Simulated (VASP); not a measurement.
Wanted: the native input for a VASP 6.6.1 run.

- Task: electric field gradients
- Functional: PBE
- Potentials or basis: VASP PAW PBE potentials, release 64 (Cd, Ge_d, As)
- Cutoff: 520 eV
- k mesh: 7 × 7 × 7
- Occupations: fermi-dirac, width 0.02 eV
- Spin: no spin polarisation
- Dipole correction: no
- Further INCAR settings: ALGO = Normal; EDIFF = 1e-08; NBANDS = 46

The structure of CdGeAs2 lies in POSCAR:

```
CdGeAs2
1.0
   -2.9888745628      2.9888745628      5.6642966801
    2.9888745628     -2.9888745628      5.6642966801
    2.9888745628      2.9888745628     -5.6642966801
Cd Ge As
2 2 4
Direct
    0.2500000000      0.7500000000      0.5000000000
    0.5000000000      0.5000000000      0.0000000000
    0.0000000000      0.0000000000      0.0000000000
    0.7500000000      0.2500000000      0.5000000000
    0.8750000000      0.3462175700      0.9712175700
    0.6537824300      0.6250000000      0.5287824300
    0.3750000000      0.9037824300      0.0287824300
    0.0962175700      0.1250000000      0.4712175700
```

These files were run (other wordings do the same):

INCAR

```
SYSTEM = CdGeAs2
PREC = Accurate
ENCUT = 520
EDIFF = 1E-8
ISMEAR = -1
SIGMA = 0.02
LREAL = .FALSE.
LASPH = .TRUE.
NELM = 100
ALGO = Normal
ISIF = 2
LWAVE = .FALSE.
LCHARG = .FALSE.
GGA = PE
LEFG = .TRUE.
NBANDS = 46
```

KPOINTS

```
Automatic mesh
0
G
  7 7 7
  0 0 0
```

Potentials or basis: VASP PAW PBE potentials, release 64 (Cd, Ge_d, As).

Run with:

```console
$ cat potpaw_PBE.64/Cd/POTCAR potpaw_PBE.64/Ge_d/POTCAR potpaw_PBE.64/As/POTCAR > POTCAR
$ mpirun -np 1 vasp_std > vasp.out
```

It gave:

| Property | Result |
| --- | --- |
| Pressure | 2.4 GPa |
| Largest force | 0.134 eV/Å |
| Band gap on the k mesh | 0.15 eV (least direct gap 0.21 eV) |
| Largest electric field gradient by atom | Cd +39.0; Ge +3.3; As -149.4 V/Å² |

Caveat: semilocal functionals underestimate gaps, and a narrow one can read as zero; without QUAD_EFG the Cq values of the log hold for a quadrupole moment of 1 mb, not for the nuclei.

It took 15 min on 1 thread of Intel(R) Xeon(R) Processor (Emerald Rapids), with other jobs on the host, peak memory 0.62 GiB.
